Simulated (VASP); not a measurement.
# NaI: single point with PBE

NaI:

```
Na I
1.0
     0.00000    3.26420    3.26420
     3.26420    0.00000    3.26420
     3.26420    3.26420    0.00000
Na I
1 1
Cartesian
  0.0000 0.0000 0.0000
  3.2642 3.2642 3.2642
```

| Item | Value |
| --- | --- |
| Program | VASP 6.6.1 |
| Task | single point |
| Functional | PBE |
| Potentials or basis | VASP PAW PBE potentials, release 64 (Na_pv, I) |
| Cutoff | 500 eV |
| k mesh | 8 × 8 × 8 |
| Occupations | gaussian, width 0.01 eV |
| Spin | no spin polarisation |
| Dipole correction | no |
| Further INCAR settings | ALGO = Normal; EDIFF = 1e-06; NBANDS = 14 |

| Item | Value |
| --- | --- |
| Pressure | 0.0 GPa |
| Band gap on the k mesh | 3.57 eV |

Levels at points of the mesh, in eV from the valence-band top:
```tsv
k point	band 3	band 4	band 5	band 6	band 7	band 8	band 9	band 10	band 11	band 12
(0.00, 0.00, 0.00)	-22.47	-10.95	0.00	0.00	0.00	3.57	7.93	7.93	7.93	9.70
(0.50, 0.00, 0.00)	-22.47	-10.66	-2.09	-0.27	-0.27	5.09	7.42	7.42	8.54	10.24
(0.50, 0.50, 0.00)	-22.47	-10.59	-1.82	-0.71	-0.71	4.47	5.60	9.71	11.15	11.15
```

It took 24 s on 1 thread of Intel Xeon 8481C, on a shared host, peak memory 0.21 GiB.

Caveat: spin-orbit coupling is left out, which moves the levels of the heavy elements.
